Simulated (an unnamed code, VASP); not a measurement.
## One calculation of V2Co, two programs

File INCAR:

```
PREC     = Accurate       # precision mode
ENCUT    = 600            # plane-wave cutoff, eV
EDIFF    = 1E-6           # SCF threshold, eV
ISMEAR   = 0              # smearing method
SIGMA    = 0.1            # smearing width, eV
LREAL    = F              # projectors in reciprocal space
LASPH    = T              # aspherical terms in the spheres
NELM     = 60             # most SCF steps
ALGO     = Fast           # electronic algorithm
ISIF     = 3              # what is computed and relaxed
LWAVE    = F              # write WAVECAR
LCHARG   = F              # write CHGCAR
GGA      = PE             # functional
IBRION   = 2              # ionic algorithm
NSW      = 100            # ionic steps
EDIFFG   = -0.01          # ionic threshold
```

File KPOINTS:

```
Automatic mesh
0
Gamma
  10 10 10
```

POSCAR

```
V2Co
1.0
    0.0000000000      3.3578944822      3.3578944822
    3.3578944822      0.0000000000      3.3578944822
    3.3578944822      3.3578944822      0.0000000000
V Co
4 2
Direct
    0.1250000000      0.1250000000      0.1250000000
    0.6250000000      0.1250000000      0.1250000000
    0.1250000000      0.1250000000      0.6250000000
    0.1250000000      0.6250000000      0.1250000000
    0.5000000000      0.5000000000      0.5000000000
    0.7500000000      0.7500000000      0.7500000000
```

Input for the unnamed code:

```yaml
crystal:
  lattice:
    - [0.0, 3.3578944822, 3.3578944822]
    - [3.3578944822, 0.0, 3.3578944822]
    - [3.3578944822, 3.3578944822, 0.0]
  atoms:
    - { symbol: V, position: [0.125, 0.125, 0.125] }
    - { symbol: V, position: [0.625, 0.125, 0.125] }
    - { symbol: V, position: [0.125, 0.125, 0.625] }
    - { symbol: V, position: [0.125, 0.625, 0.125] }
    - { symbol: Co, position: [0.5, 0.5, 0.5] }
    - { symbol: Co, position: [0.75, 0.75, 0.75] }
basis:
  ecutwfc: 420
kpoints:
  mp_grid: { grid: [10, 10, 10] }
hamiltonian:
  xc: pbe
scf:
  occupations: { method: gaussian, width: 0.1 }
output:
  forces: true
  stress: true
  eigenvalues: true
relax:
  adjacent_minimum: "off"
  f_tol: 0.01
  max_steps: 80
  cell: { stress_tol: 0.05 }
```

Alike in both runs: task relaxation of cell and atoms; functional PBE; k mesh 10 × 10 × 10; occupations gaussian, width 0.1 eV; no spin polarisation.

|  | VASP | unnamed code |
| --- | --- | --- |
| version | VASP 6.6.1 | unnamed code |
| potentials or method | VASP PAW PBE potentials, release 64 (V_sv, Co) | scalar-relativistic, plane waves, PAW |
| plane-wave cutoff (eV) | 600 | 420 |
| valence electrons in the cell | 70 | 86 |

|  | VASP | unnamed code | unnamed code less VASP |
| --- | --- | --- | --- |
| gap on the k mesh at the Fermi level, each at its own relaxed structure (eV) | none | none | - |
| relaxed volume (Å³/atom) | 12.66 | 12.63 | -0.036 |
| relaxed length of the cell vector where the two differ most in proportion (Å) | 4.754 | 4.750 | -0.0045 |

A gap of «none» marks a metal or a gap that the smearing closes. VASP's potentials hold 70 valence electrons a cell and the unnamed code's 86, so a difference there can come from the potentials and not from the codes.

Run times:

- unnamed code: 43 s of wall time on 1 thread of an Arm Neoverse V1, started by `dft run input.yaml --threads 1 --pin off --max-ram 2560MiB --backend cpu --events-out ev --progress --plain --runs-dir out`.

Each time is that of a single run on a host shared with other jobs, which can slow it. The unnamed code's time covers its whole relaxation, of 3 steps. The unnamed code was a development build. These times show the scale of the cost.
